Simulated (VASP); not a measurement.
Be3Te2S:

```
Be Te S
1.0
     4.13757    0.00000    0.00000
    -2.06879    3.58324    0.00000
     0.00000    0.00000    9.22014
Be Te S
3 2 1
Direct
  0.00000 0.00000 0.00000
  0.33333 0.66667 0.50000
  0.33333 0.66667 0.00000
  0.66667 0.33333 0.75227
  0.66667 0.33333 0.24773
  0.00000 0.00000 0.50000
```

The cell was generated, and may not be a known phase.

* Program: VASP 6.6.1
* Task: relaxation of cell and atoms
* Functional: PBE
* Potentials or basis: VASP PAW PBE potentials, release 64 (Be, Te, S)
* Cutoff: 600 eV
* k mesh: 3 × 3 × 2
* Occupations: gaussian, width 0.15 eV
* Spin: no spin polarisation

At the start: pressure -9.5 GPa; volume 22.78 Å³/atom.

Question: How do energy, volume and symmetry change on relaxing?

Answer: Over 23 steps the energy falls by 542.8 meV/atom and the volume is 22.27 Å³/atom (-2.2 %); space group P-6m2 (No. 187, to 0.1 Å) before and after.

Step by step:
| step | energy change (eV) | largest force (eV/Å) | pressure (GPa) | volume (Å³) |
| --- | --- | --- | --- | --- |
| 1 | 0.0000 | 1.5713 | -9.49 | 136.70 |
| 2 | -1.3983 | 2.1297 | -3.61 | 111.70 |
| 3 | -1.6022 | 2.1542 | 2.42 | 101.14 |
| 4 | -2.0652 | 1.2581 | 4.58 | 99.00 |
| 5 | -2.1226 | 0.5111 | 5.83 | 98.06 |
| 6 | -2.4238 | 0.0805 | 0.28 | 107.45 |
| 7 | -2.4505 | 0.1043 | -1.91 | 112.61 |
| 8 | -2.7777 | 0.0484 | -1.96 | 116.03 |
| 9 | -3.1369 | 0.4110 | 0.09 | 124.07 |
| 10 | -3.1414 | 0.5577 | -0.09 | 123.56 |
| 11 | -3.0860 | 0.2615 | -1.22 | 120.14 |
| 12 | -3.1517 | 0.6111 | -0.24 | 122.93 |
| 13 | -3.1447 | 0.4922 | -0.68 | 121.84 |
| 14 | -3.1523 | 0.5824 | -0.40 | 122.53 |
| 15 | -3.1921 | 0.1775 | 0.99 | 122.55 |
| 16 | -3.1954 | 0.0212 | 1.52 | 122.56 |
| 17 | -3.2223 | 0.1178 | 0.64 | 126.78 |
| 18 | -3.2246 | 0.1983 | 0.29 | 128.56 |
| 19 | -3.2426 | 0.0950 | -0.52 | 132.35 |
| 20 | -3.2434 | 0.1784 | -0.74 | 133.47 |
| 21 | -3.2528 | 0.1823 | 0.15 | 133.31 |
| 22 | -3.2528 | 0.1820 | 0.10 | 133.32 |
| 23 | -3.2567 | 0.0018 | 0.37 | 133.63 |

Final structure:
```yaml
crystal:
  lattice:
    - [3.67434, 0.00000, 0.00000]
    - [-1.83717, 3.18207, 0.00000]
    - [0.00000, 0.00000, 11.42902]
  atoms:
    - { symbol: Be, position: [0.00000, 0.00000, 0.00000] }
    - { symbol: Be, position: [0.33333, 0.66667, 0.50000] }
    - { symbol: Be, position: [0.33333, 0.66667, 0.00000] }
    - { symbol: Te, position: [0.66667, 0.33333, 0.84713] }
    - { symbol: Te, position: [0.66667, 0.33333, 0.15287] }
    - { symbol: S, position: [0.00000, 0.00000, 0.50000] }
```

Caveat: the k points lie up to 0.66 Å⁻¹ apart in the final cell; a cell axis changed by over 15 % at a fixed basis, so the end point is rough; this functional lacks dispersion, which binds layers or chains, so the pressure and a relaxed spacing across them are unreliable.

The PBE cell relaxation behind this (6 atoms in its input) took 8.9 min of wall time on one MPI rank of Intel Xeon (Emerald Rapids). Launch command: `mpirun -np 1 vasp_std > vasp.out`. The host was shared with other jobs.
